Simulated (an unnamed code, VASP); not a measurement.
# One calculation of Ir, two programs

```
Ir
1.0
    -1.52978    1.52978    1.52978
     1.52978   -1.52978    1.52978
     1.52978    1.52978   -1.52978
Ir
1
Direct
  0.00000 0.00000 0.00000
```

Alike in both runs: functional LDA; k mesh 16 × 16 × 16; occupations gaussian, width 0.1 eV; no spin polarisation.

The unnamed code relaxed the structure, and its values are those at the end. VASP's run is a single point on that final structure, the one shown.

|  | VASP | unnamed code |
| --- | --- | --- |
| version | VASP 6.6.1 | unnamed code |
| potentials or method | VASP PAW LDA potentials, release 64 (Ir), cutoff 500 eV | scalar-relativistic, plane waves, PAW |
| valence electrons in the cell | 9 | 17 |

The unnamed code gave:

```
gap on the k mesh at the Fermi level (eV) : none
pressure (GPa)                            : 0.0
```

**Question.** What did VASP give for the same quantities?

**Answer.** gap on the k mesh at the Fermi level (eV): none; pressure (GPa): 2.3.

LDA's correlation is that of Perdew and Zunger in VASP and of Perdew and Wang (1992) in the unnamed code. A gap of «none» marks a metal or a gap that the smearing closes. VASP's potentials hold 9 valence electrons a cell and the unnamed code's 17, so a difference there can come from the potentials and not from the codes.

Neither program's run includes spin-orbit coupling.

Run times:

|  | unnamed code | VASP |
| --- | --- | --- |
| wall time | 23 s | not given |
| run on | 2 threads | 1 core |
| processor | Intel Xeon at 2.6 GHz (Ice Lake) | AMD EPYC 9R45 (Zen 5) |
| launch command | `dft run input.yaml --threads 2 --pin off --max-ram 6144MiB --backend cpu --events-out ev --progress --plain --runs-dir out` | `mpirun -np 1 vasp_std > vasp.out` |

Each time is that of a single run on a host shared with other jobs, which can slow it. The unnamed code's time covers its whole relaxation, of 5 steps. The unnamed code was a development build.
